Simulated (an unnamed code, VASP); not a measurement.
## GaAs: VASP beside the unnamed code

```xyz
2
Lattice="0.0000 2.8751 2.8751 2.8751 0.0000 2.8751 2.8751 2.8751 0.0000" Properties=species:S:1:pos:R:3 pbc="T T T"
Ga    0.0000    0.0000    0.0000
As    4.3126    4.3126    4.3126
```

Alike in both runs: task single point; functional LDA; k mesh 6 × 6 × 6; occupations gaussian, width 0.1 eV; no spin polarisation.

|  | VASP | unnamed code |
| --- | --- | --- |
| version | VASP 6.6.1 | unnamed code |
| potentials or method | VASP PAW LDA potentials, release 64 (Ga_d, As), cutoff 520 eV | scalar-relativistic, plane waves, PAW |
| valence electrons in the cell | 18 | 28 |

```csv
,VASP,unnamed code,unnamed code less VASP
gap on the k mesh at the Fermi level (eV),none,none,-
pressure (GPa),-4.5,-4.7,-0.22
```

LDA's correlation is that of Perdew and Zunger in VASP and of Perdew and Wang (1992) in the unnamed code. A gap of «none» marks a metal or a gap that the smearing closes. VASP's potentials hold 18 valence electrons a cell and the unnamed code's 28, so a difference there can come from the potentials and not from the codes.

Time and hardware:

- unnamed code: 0.61 s of wall time on 4 threads of an Arm Neoverse V2, started by `dft run input.yaml --threads 4 --pin off --max-ram 10240MiB --backend cpu --events-out ev --progress --plain --runs-dir out`.

Each time is that of a single run on a shared host, so it is rough. A run may also have computed things that aren't shown. The unnamed code was a development build. These times show the scale of the cost.
